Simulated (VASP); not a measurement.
Here is a VASP 6.6.1 calculation.

The input INCAR:

```
SYSTEM = Ti6Ge
  ALGO = All
  EDIFF = 1E-7
  EDIFFG = -0.08
  ENCUT = 620
  GGA = PE
  GGA_COMPAT = .FALSE.
  IBRION = 2
  ISEARCH = 1
  ISIF = 3
  ISMEAR = 0
  KPAR = 4
  LASPH = .TRUE.
  LCHARG = .FALSE.
  LREAL = .FALSE.
  LWAVE = .FALSE.
  NELM = 300
  NELMIN = 4
  NSW = 36
  PREC = Accurate
  SIGMA = 0.2
```

KPOINTS

```
k-points
0
G
  4 4 4
  0 0 0
```

POSCAR

```
Ti6Ge
1.0
   -2.8876950900      2.8876950900      3.3231599900
    2.8876950900     -2.8876950900      3.3231599900
    2.8876950900      2.8876950900     -3.3231599900
Ti Ge
6 1
Direct
    0.5000000000      0.5000000000      0.5000000000
    0.0000000000      0.0000000000      0.5000000000
    0.5000000000      0.0000000000      0.0000000000
    0.0000000000      0.5000000000      0.0000000000
    0.7500000000      0.2500000000      0.5000000000
    0.2500000000      0.7500000000      0.5000000000
    0.5000000000      0.5000000000      0.0000000000
```

Potentials or basis: VASP PAW PBE potentials, release 64 (Ti_sv, Ge_d).

Run with:

```console
$ cat potpaw_PBE.64/Ti_sv/POTCAR potpaw_PBE.64/Ge_d/POTCAR > POTCAR
$ mpirun -np 4 vasp_std > vasp.out
```

(1) Estimate the band gap on the k mesh.

(2) Estimate the relaxed cell.

(3) Predict the relaxed volume.

Answers

(1) zero (bands 43 and 44 overlap by 0.64 eV).

(2) a = 5.595 Å, b = 5.595 Å, c = 5.595 Å, α = 104.16°, β = 104.16°, γ = 120.71°.

(3) 18.70 Å³/atom.

Caveat: the k points lie up to 0.36 Å⁻¹ apart in the final cell, too coarse for converged energies and pressures of a metal; the volume moved by over 15 % at a fixed basis, so the end points are rough.

The PBE cell relaxation behind this (7 atoms in its input) took 15 min on 4 MPI ranks of Intel Xeon 6975P-C (Granite Rapids). The host was shared, so the time is rough.
